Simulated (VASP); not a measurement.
Here is a VASP 6.6.1 calculation.

Contents of INCAR:

```
SYSTEM = Rh
PREC = Accurate ; ENCUT = 520
EDIFF = 1E-7 ; ISMEAR = 0
SIGMA = 0.1 ; LREAL = Auto
LASPH = .TRUE. ; NELM = 100
ALGO = Fast ; ISIF = 2
LWAVE = .FALSE. ; LCHARG = .TRUE.
LDIPOL = .TRUE. ; IDIPOL = 3
DIPOL = 0.5 0.5 0.453 ; GGA = PE
LELF = .TRUE. ; LVHAR = .TRUE.
LVACPOTAV = .TRUE. ; NBANDS = 134
```

Contents of KPOINTS:

```
regular mesh
0
G
  6 6 1
  0 0 0
```

The input POSCAR:

```
Rh
1.0
    5.3783956000      0.0000000000      0.0000000000
   -2.6891978000      4.6578272200      0.0000000000
    0.0000000000      0.0000000000     27.1271624224
Rh
16
Direct
    0.3333333350      0.1666666650      0.3317707860
    0.3333333350      0.6666666651      0.3317707860
    0.8333333349      0.1666666650      0.3317707860
    0.8333333349      0.6666666650      0.3317707860
    0.1666666650      0.3333333350      0.4127125689
    0.1666666650      0.8333333351      0.4127125689
    0.6666666649      0.3333333350      0.4127125689
    0.6666666650      0.8333333351      0.4127125689
    0.0006903101      0.0002978814      0.4932739974
    0.0000487476      0.4999512525      0.4937657505
    0.4997128725      0.0002871274      0.4932698381
    0.4997021186      0.4993096899      0.4932739974
    0.3333700658      0.1666299342      0.5746285585
    0.3286762056      0.6642835464      0.5738685701
    0.8357164535      0.1713237943      0.5738685701
    0.8357133052      0.6642866948      0.5738831471
```

Potentials or basis: VASP PAW PBE potentials, release 64 (Rh_pv).

Run with:

```sh
$ cat potpaw_PBE.64/Rh_pv/POTCAR > POTCAR
$ mpirun -np 1 vasp_std > vasp.out
```

Question: What does it give for the largest force?

Answer: 0.323 eV/Å.

Question: Predict the band gap on the k mesh.

Answer: Zero (bands 120 and 121 overlap by 0.98 eV).

Forces in eV/Å, atoms in the order of the input:
```
Rh   0.000  0.000  0.058
Rh  -0.002 -0.001  0.072
Rh   0.000  0.002  0.072
Rh   0.002 -0.001  0.072
Rh  -0.014  0.008  0.002
Rh   0.001 -0.018  0.002
Rh   0.016  0.008  0.002
Rh   0.001 -0.001  0.014
Rh  -0.055 -0.032  0.012
Rh  -0.003  0.002 -0.306
Rh   0.053 -0.031  0.012
Rh   0.001  0.063  0.012
Rh   0.000  0.000 -0.134
Rh   0.278  0.160  0.038
Rh   0.000 -0.321  0.038
Rh  -0.277  0.160  0.035
```

Time and hardware: the PBE single point behind this (16 atoms in its input) needed 2.5 h of wall time on one MPI rank of virtual AMD Turin. The host was shared with other jobs.
